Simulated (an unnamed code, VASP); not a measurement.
One calculation of Al2O3, two programs

```xyz
10
Lattice="-4.5686 4.5686 4.5686 4.5686 -4.5686 4.5686 4.5686 4.5686 -4.5686" Properties=species:S:1:pos:R:3 pbc="T T T"
Al    3.4265    3.4265    3.4265
Al    1.1422    5.7108   -1.1422
Al    5.7108   -1.1422    1.1422
Al   -1.1422    1.1422    5.7108
O     4.5686    2.2843    3.0765
O     2.2843    3.0765    4.5686
O     3.0765    4.5686    2.2843
O     6.0608    0.0000    2.2843
O     2.2843    6.0608    0.0000
O     0.0000    2.2843    6.0608
```

Alike in both runs: task single point; functional PBE; k mesh 4 × 4 × 4; occupations gaussian, width 0.1 eV; no spin polarisation.

|  | VASP | unnamed code |
| --- | --- | --- |
| version | VASP 6.6.1 | unnamed code |
| potentials or method | VASP PAW PBE potentials, release 64 (Al, O) | scalar-relativistic, plane waves, PAW |
| plane-wave cutoff (eV) | 520 | 420 |
| valence electrons in the cell | 48 | 48 |

```csv
,VASP,unnamed code,unnamed code less VASP
gap on the k mesh at the Fermi level (eV),4.00,4.01,+0.013
least direct gap on the mesh (eV),4.16,4.17,+0.013
pressure (GPa),3.8,3.7,-0.09
rms of the force components (eV/Å),0.257,0.254,-0.0033
```

Atom by atom the forces differ by 0.004 eV/Å (rms over components).

How long it took:

|  | VASP | unnamed code |
| --- | --- | --- |
| wall time | not given | 6.8 s |
| run on | 1 core | 1 thread |
| processor | Intel Xeon Platinum 8488C (Sapphire Rapids) | Arm Neoverse V2 |
| launch command | `mpirun -np 1 vasp_std > vasp.out` | `dft run input.yaml --threads 1 --pin off --max-ram 2560MiB --backend cpu --events-out ev --progress --plain --runs-dir out` |

Each run was timed once on a host shared with other jobs, which can slow it. A run may also have computed things that aren't shown. The unnamed code was a development build.
